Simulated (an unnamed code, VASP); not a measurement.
**In2O3: VASP beside the unnamed code**

Contents of POSCAR:

```
In2O3
1.0
    2.6987446187      1.5581209320      4.7572533666
   -2.6987446187      1.5581209320      4.7572533666
    0.0000000000     -3.1162418642      4.7572533665
In O
4 6
Direct
    0.8578310115      0.8578310115      0.8578310115
    0.3578310115      0.3578310115      0.3578310115
    0.1421689885      0.1421689885      0.1421689885
    0.6421689885      0.6421689885      0.6421689885
    0.4542604994      0.0457395006      0.7500000000
    0.0457395006      0.7500000000      0.4542604994
    0.5457395006      0.9542604994      0.2500000000
    0.2500000000      0.5457395006      0.9542604994
    0.9542604994      0.2500000000      0.5457395006
    0.7500000000      0.4542604994      0.0457395006
```

The input INCAR.step1:

```
SYSTEM = In2O3
ALGO = Normal ; EDIFF = 1E-4
ENCUT = 520 ; GGA = PE
ISMEAR = 0 ; LASPH = .TRUE.
LCHARG = .FALSE. ; LREAL = .FALSE.
LWAVE = .TRUE. ; NBANDS = 55
NELM = 60 ; PREC = Accurate
SIGMA = 0.01
```

The input INCAR.step2:

```
SYSTEM = In2O3
ALGO = Normal ; EDIFF = 1E-6
ENCUT = 520 ; ISIF = 2
ISMEAR = 0 ; ISTART = 1
LASPH = .TRUE. ; LCHARG = .FALSE.
LMIXTAU = .TRUE. ; LREAL = .FALSE.
LWAVE = .FALSE. ; METAGGA = R2SCAN
NBANDS = 55 ; NELM = 60
PREC = Accurate ; SIGMA = 0.01
```

Contents of KPOINTS:

```
k-points
0
G
  6 6 6
  0 0 0
```

Input for the unnamed code:

```yaml
crystal:
  lattice:
    - [2.6987446187, 1.558120932, 4.7572533666]
    - [-2.6987446187, 1.558120932, 4.7572533666]
    - [0.0, -3.1162418642, 4.7572533665]
  atoms:
    - { symbol: In, position: [0.8578310115, 0.8578310115, 0.8578310115] }
    - { symbol: In, position: [0.3578310115, 0.3578310115, 0.3578310115] }
    - { symbol: In, position: [0.1421689885, 0.1421689885, 0.1421689885] }
    - { symbol: In, position: [0.6421689885, 0.6421689885, 0.6421689885] }
    - { symbol: O, position: [0.4542604994, 0.0457395006, 0.75] }
    - { symbol: O, position: [0.0457395006, 0.75, 0.4542604994] }
    - { symbol: O, position: [0.5457395006, 0.9542604994, 0.25] }
    - { symbol: O, position: [0.25, 0.5457395006, 0.9542604994] }
    - { symbol: O, position: [0.9542604994, 0.25, 0.5457395006] }
    - { symbol: O, position: [0.75, 0.4542604994, 0.0457395006] }
kpoints:
  mp_grid: { grid: [6, 6, 6] }
  band_path:
    path:
      - [0.0, 0.0, 0.0]
      - [0.5, 0.5, 0.5]
      - [0.7618181098, 0.2381818902, 0.5]
      - [0.5, -0.2381818902, 0.2381818902]
      - [0.5, 0.0, 0.0]
      - [0.3690909451, -0.3690909451, 0.0]
      - [0.6309090549, 0.0, 0.3690909451]
      - [0.5, 0.0, 0.5]
    npoints: 1
hamiltonian:
  xc: r2scan
scf:
  occupations: { method: fixed }
  n_extra_bands: 6
output:
  forces: true
  stress: true
  eigenvalues: true
  write_density: true
  write_potential: true
  elf: true
  volumetric_format: npy
```

Change from the starting cell: hydrostatic strain -2.0%.

Alike in both runs: task single point; functional r2SCAN; k mesh 6 × 6 × 6; no spin polarisation.

|  | VASP | unnamed code |
| --- | --- | --- |
| version | VASP 6.6.1 | unnamed code |
| potentials or method | VASP PAW PBE potentials, release 64 (In_d, O) | plane waves, PAW |
| plane-wave cutoff (eV) | 520 | 500 |
| occupations | gaussian, width 0.01 eV | fixed |
| valence electrons in the cell | 88 | 88 |

|  | VASP | unnamed code | unnamed code less VASP |
| --- | --- | --- | --- |
| gap on the k mesh at the Fermi level (eV) | 2.21 | 2.20 | -0.014 |
| pressure (GPa) | 13.8 | 12.5 | -1.31 |
| traceless stress, the component that is largest in VASP (GPa) | -1.88 | -1.78 | +0.098 |
| rms of the force components (eV/Å) | 0.011 | 0.000 | -0.0109 |

VASP's potentials were made for PBE, not for r2SCAN. Atom by atom the forces differ by 0.011 eV/Å (rms over components).

Cost of the runs:

|  | VASP | unnamed code |
| --- | --- | --- |
| wall time | not given | 11 s |
| run on | 1 core | 2 threads |
| processor | Intel Xeon 6975P-C (Granite Rapids) | AMD EPYC 7R13 (Zen 3) |
| launch command | `mpirun -np 1 vasp_std > vasp.out` | `dft run input.yaml --threads 2 --pin off --max-ram 29491MiB --backend cpu --events-out ev --progress --plain --runs-dir out` |

Each time is that of a single run on a shared host, so it is rough. A run may also have computed things that aren't shown. The unnamed code was a development build. These times show the scale of the cost.
